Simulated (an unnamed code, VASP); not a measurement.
**Two plane-wave programs on Bi**

```
Bi
1.0
     3.27174    0.00000    0.00000
     0.00000    3.27174    0.00000
     0.00000    0.00000    3.28290
Bi
1
Direct
  0.00000 0.00000 0.50000
```

Alike in both runs: task single point; functional LDA; k mesh 18 × 18 × 16; occupations gaussian, width 0.1 eV; no spin polarisation.

|  | VASP | unnamed code |
| --- | --- | --- |
| version | VASP 6.6.1 | unnamed code |
| potentials or method | VASP PAW LDA potentials, release 64 (Bi_d) | scalar-relativistic, plane waves, PAW |
| plane-wave cutoff (eV) | 520 | 420 |
| valence electrons in the cell | 15 | 15 |

```csv
,VASP,unnamed code,unnamed code less VASP
gap on the k mesh at the Fermi level (eV),none,none,-
pressure (GPa),-3.5,-3.5,-0.07
```

LDA's correlation is that of Perdew and Zunger in VASP and of Perdew and Wang (1992) in the unnamed code. A gap of «none» marks a metal or a gap that the smearing closes.

Spin-orbit coupling is off throughout.

Time and hardware:

|  | VASP | unnamed code |
| --- | --- | --- |
| wall time | not given | 9.7 s |
| run on | 1 core | 4 threads |
| processor | virtual AMD Turin | Arm Neoverse V1 |
| launch command | `mpirun -np 1 vasp_std > vasp.out` | `dft run input.yaml --threads 4 --pin off --max-ram 8192MiB --backend cpu --events-out ev --progress --plain --runs-dir out` |

Each time is that of a single run on a host shared with other jobs, which can slow it. A time includes anything else that the run computed. The unnamed code was a development build. These times show the scale of the cost.
